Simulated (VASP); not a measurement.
The system is BaAlSiH.

```
Ba Al Si H
1.0
     4.31893    0.00000    0.00000
    -2.15947    3.74031    0.00000
     0.00000    0.00000    5.25328
Ba Al Si H
1 1 1 1
Direct
  0.00000 0.00000 0.00136
  0.66667 0.33333 0.46351
  0.33333 0.66667 0.54302
  0.66667 0.33333 0.13501
```

Base run:

```yaml
Program: VASP 6.6.1
Functional: r2SCAN
Potentials_or_basis: VASP PAW PBE potentials, release 64 (Ba_sv, Al, Si, H)
Cutoff: 550 eV
k_mesh: 6 × 6 × 4
Occupations: gaussian, width 0.01 eV
Spin: no spin polarisation
```

Its results: band gap on the k mesh 0.97 eV (least direct gap 1.46 eV); pressure 0.3 GPa; largest force 0.029 eV/Å.

Problem. The run is repeated on the same cell with these changes: functional from r2SCAN to LDA; potentials or basis from VASP PAW PBE potentials, release 64 (Ba_sv, Al, Si, H) to VASP PAW LDA potentials, release 64 (Ba_sv, Al, Si, H); cutoff from 550 eV to 500 eV. What comes out?

Solution. Band gap on the k mesh 0.71 eV (least direct gap 1.29 eV); pressure -2.6 GPa; largest force 0.140 eV/Å.

Caveats: spin-orbit coupling is left out, which moves the levels of the heavy elements; the PAW data sets were made with another functional, which shifts forces and pressure a little (at least some runs).

A k mesh can miss the band edges.

Wall times with 4 atoms in the input: LDA single point, 20 s; r2SCAN single point, 94 s. They ran on one MPI rank of Intel Xeon Platinum 8488C (Sapphire Rapids). Launch command: `mpirun -np 1 vasp_std > vasp.out`. Each time covers all that its run computed. The hosts were shared with other jobs, which can slow a run.
